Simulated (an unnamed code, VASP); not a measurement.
**One calculation of ZnS, two programs**

```
Zn S
1.0
     3.82000    0.00000    0.00000
    -1.91000    3.30822    0.00000
     0.00000    0.00000   24.96000
Zn S
8 8
Direct
  0.00000 0.00000 0.00000
  0.00000 0.00000 0.50000
  0.33333 0.66667 0.12500
  0.66667 0.33333 0.62500
  0.33333 0.66667 0.37500
  0.66667 0.33333 0.87500
  0.33333 0.66667 0.75000
  0.66667 0.33333 0.25000
  0.00000 0.00000 0.09380
  0.00000 0.00000 0.59380
  0.33333 0.66667 0.21880
  0.66667 0.33333 0.71880
  0.33333 0.66667 0.46880
  0.66667 0.33333 0.96880
  0.33333 0.66667 0.84380
  0.66667 0.33333 0.34380
```

Alike in both runs: task electric field gradients; functional PBE; k mesh 8 × 8 × 2; occupations fermi-dirac, width 0.02 eV; no spin polarisation.

|  | VASP | unnamed code |
| --- | --- | --- |
| version | VASP 6.6.1 | unnamed code |
| potentials or method | VASP PAW PBE potentials, release 64 (Zn, S) | plane-wave PAW, scalar-relativistic |
| plane-wave cutoff (eV) | 520 | 420 |
| valence electrons in the cell | 144 | 144 |

VASP gave:

| Property | Result |
| --- | --- |
| gap on the k mesh at the Fermi level (eV) | 2.14 |
| pressure (GPa) | 1.8 |
| rms of the force components (eV/Å) | 0.010 |
| size of Vzz on the site where it differs most (V/Å²) | 0.6 |

Task: What did the unnamed code give for the same quantities?

Result: gap on the k mesh at the Fermi level (eV): 2.13; pressure (GPa): 1.7; rms of the force components (eV/Å): 0.009; size of Vzz on the site where it differs most (V/Å²): 0.6.

Atom by atom the forces differ by 0.001 eV/Å (rms over components). With one functional, cell and mesh, what is left measures potentials, basis and numerics.

Time and hardware:

|  | VASP | unnamed code |
| --- | --- | --- |
| wall time | not given | 87 s |
| run on | 1 MPI rank | 1 thread |
| processor | AMD EPYC 7R13 (Zen 3) | Arm Neoverse V2 |
| GPUs | 1 NVIDIA H100 GPU | none |
| launch command | `mpirun -np 1 vasp_std > vasp.out` | `dft run input.yaml --threads 1 --pin off --max-ram 2560MiB --backend cpu --events-out ev --progress --plain --runs-dir out` |

Each run was timed once on a shared host, so it is rough. A run may also have computed things that aren't shown. The unnamed code was a development build. These times show the scale of the cost.
